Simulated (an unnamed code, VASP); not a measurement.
Two plane-wave programs on Ga

```
Ga
1.0
     2.21602   -3.79899    0.00000
     2.21602    3.79899    0.00000
     0.00000    0.00000    4.55550
Ga
4
Direct
  0.65570 0.34430 0.41540
  0.84430 0.15570 0.91540
  0.34430 0.65570 0.58460
  0.15570 0.84430 0.08460
```

Alike in both runs: task relaxation of cell and atoms; functional LDA; k mesh 10 × 10 × 8; occupations gaussian, width 0.1 eV; no spin polarisation.

|  | VASP | unnamed code |
| --- | --- | --- |
| version | VASP 6.6.1 | unnamed code |
| potentials or method | VASP PAW LDA potentials, release 64 (Ga_d) | scalar-relativistic, plane waves, PAW |
| plane-wave cutoff (eV) | 600 | 420 |
| valence electrons in the cell | 52 | 52 |

```csv
,VASP,unnamed code,unnamed code less VASP
"gap on the k mesh at the Fermi level, each at its own relaxed structure (eV)",none,none,-
relaxed volume (Å³/atom),18.42,18.38,-0.041
relaxed length of the cell vector where the two differ most in proportion (Å),4.419,4.414,-0.0052
```

The unnamed code warns that its potentials were made for another functional, while VASP's fit it. LDA's correlation is that of Perdew and Zunger in VASP and of Perdew and Wang (1992) in the unnamed code. A gap of «none» marks a metal or a gap that the smearing closes.

Time and hardware:

|  | VASP | unnamed code |
| --- | --- | --- |
| wall time | not given | 22 s |
| run on | 1 core | 8 threads |
| processor | Intel Xeon 6975P-C (Granite Rapids) | Intel Xeon Platinum 8375C (Ice Lake) |
| launch command | `mpirun -np 1 vasp_std > vasp.out` | `dft run input.yaml --threads 8 --pin off --max-ram 22528MiB --backend cpu --events-out ev --progress --plain --runs-dir out` |

Each run was timed once on a shared host, so it is rough. The unnamed code's time covers its whole relaxation, of 8 steps. The unnamed code was a development build.
